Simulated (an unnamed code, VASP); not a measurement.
# Al2N3 in VASP and in the unnamed code

```
Al N
1.0
     3.25759    0.00000    0.00000
    -1.62879    2.82115    0.00000
     0.00000    0.00000   15.69899
Al N
4 6
Direct
  0.66667 0.33333 0.43136
  0.33333 0.66667 0.30030
  0.33333 0.66667 0.56864
  0.66667 0.33333 0.69970
  0.00000 0.00000 0.96491
  0.00000 0.00000 0.03509
  0.33333 0.66667 0.43261
  0.66667 0.33333 0.29427
  0.66667 0.33333 0.56739
  0.33333 0.66667 0.70573
```

Alike in both runs: functional PBE; k mesh 12 × 12 × 2; occupations gaussian, width 0.02 eV; no spin polarisation.

The unnamed code relaxed the structure, and its values are those at the end. VASP's run is a single point on that final structure, the one shown.

|  | VASP | unnamed code |
| --- | --- | --- |
| version | VASP 6.6.1 | unnamed code |
| potentials or method | VASP PAW PBE potentials, release 64 (Al, N) | scalar-relativistic, plane waves, PAW |
| plane-wave cutoff (eV) | 520 | 420 |
| valence electrons in the cell | 42 | 42 |

|  | VASP | unnamed code | unnamed code less VASP |
| --- | --- | --- | --- |
| gap on the k mesh at the Fermi level (eV) | 1.86 | 1.88 | +0.021 |
| least direct gap on the mesh (eV) | 2.37 | 2.39 | +0.022 |
| pressure (GPa) | 0.5 | 0.0 | -0.50 |
| rms of the force components (eV/Å) | 0.455 | 0.001 | -0.4539 |

Noted on VASP's run: the standard files for N, O and F lose accuracy on very short bonds.

Time and hardware:

|  | VASP | unnamed code |
| --- | --- | --- |
| wall time | not given | 46 s |
| run on | 1 core | 1 thread |
| processor | Intel Xeon 6975P-C (Granite Rapids) | Intel Xeon at 2.5 GHz (Skylake/Cascade Lake) |
| launch command | `mpirun -np 1 vasp_std > vasp.out` | `dft run input.yaml --threads 1 --pin off --max-ram 2560MiB --backend cpu --events-out ev --progress --plain --runs-dir out` |

Each time is that of a single run on a shared host, so it is rough. The unnamed code's time covers its whole relaxation, of 2 steps. The unnamed code was a development build. These times show the scale of the cost.
